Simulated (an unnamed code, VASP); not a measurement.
## One calculation of HgTe, two programs

The input INCAR:

```
SYSTEM = HgTe
  AGGAC = 1.0
  AGGAX = 1.0
  ALDAC = 0.0
  ALDAX = 1.0
  ALGO = Normal
  EDIFF = 1E-7
  ENCUT = 520
  GGA = B5
  ISIF = 2
  ISMEAR = -1
  LASPH = .TRUE.
  LCHARG = .FALSE.
  LREAL = .FALSE.
  LWAVE = .FALSE.
  NBANDS = 16
  NELM = 80
  PREC = Accurate
  SIGMA = 0.05
```

The input KPOINTS:

```
k-points
0
G
  4 4 4
  0 0 0
```

POSCAR

```
HgTe
1.0
    0.0000000000      3.2145000000      3.2145000000
    3.2145000000      0.0000000000      3.2145000000
    3.2145000000      3.2145000000      0.0000000000
Hg Te
1 1
Direct
    0.0000000000      0.0000000000      0.0000000000
    0.7500000000      0.7500000000      0.7500000000
```

File input.yaml:

```yaml
crystal:
  lattice:
    - [0.0, 3.2145, 3.2145]
    - [3.2145, 0.0, 3.2145]
    - [3.2145, 3.2145, 0.0]
  atoms:
    - { symbol: Hg, position: [0.0, 0.0, 0.0] }
    - { symbol: Te, position: [0.75, 0.75, 0.75] }
hamiltonian:
  xc: blyp
  pseudopotentials: { kind: paw }
kpoints:
  mp_grid: { grid: [4, 4, 4] }
  band_path:
    path:
      - [[0.0, 0.0, 0.0], [0.5, 0.0, 0.5], [0.5, 0.25, 0.75], [0.375, 0.375, 0.75], [0.0, 0.0, 0.0], [0.5, 0.5, 0.5], [0.625, 0.25, 0.625], [0.5, 0.25, 0.75], [0.5, 0.5, 0.5], [0.375, 0.375, 0.75]]
      - [[0.625, 0.25, 0.625], [0.5, 0.0, 0.5]]
    npoints: 14
scf:
  occupations: { method: fermi_dirac, width: 0.05 }
  n_extra_bands: 6
output:
  forces: true
  stress: true
  eigenvalues: true
  fatbands: false
```

Alike in both runs: functional BLYP; k mesh 4 × 4 × 4; occupations fermi-dirac, width 0.05 eV; no spin polarisation.

|  | VASP | unnamed code |
| --- | --- | --- |
| version | VASP 6.6.1 | unnamed code |
| potentials or method | VASP PAW PBE potentials, release 64 (Hg, Te) | unnamed-code PAW |
| plane-wave cutoff (eV) | 520 | 420 |
| valence electrons in the cell | 18 | 36 |
| task | single point | band structure |

```tsv
	VASP	unnamed code	unnamed code less VASP
gap on the k mesh at the Fermi level (eV)	none	none	-
pressure (GPa)	8.6	8.3	-0.35
```

VASP's potentials were made for PBE, not for BLYP. A gap of «none» marks a metal or a gap that the smearing closes. VASP's potentials hold 18 valence electrons a cell and the unnamed code's 36, so a difference there can come from the potentials and not from the codes.

The k mesh is coarse, so the values compare programs but aren't converged. Neither program's run includes spin-orbit coupling.

Cost of the runs:

- unnamed code: 5.5 s of wall time on 2 threads of an Arm Neoverse V2, started by `dft run input.yaml --threads 2 --pin off --max-ram 5632MiB --backend cpu --events-out ev --progress --plain --runs-dir out`.

Each run was timed once on a shared host, so it is rough. A run may also have computed things that aren't shown. The unnamed code was a development build. These times show the scale of the cost.
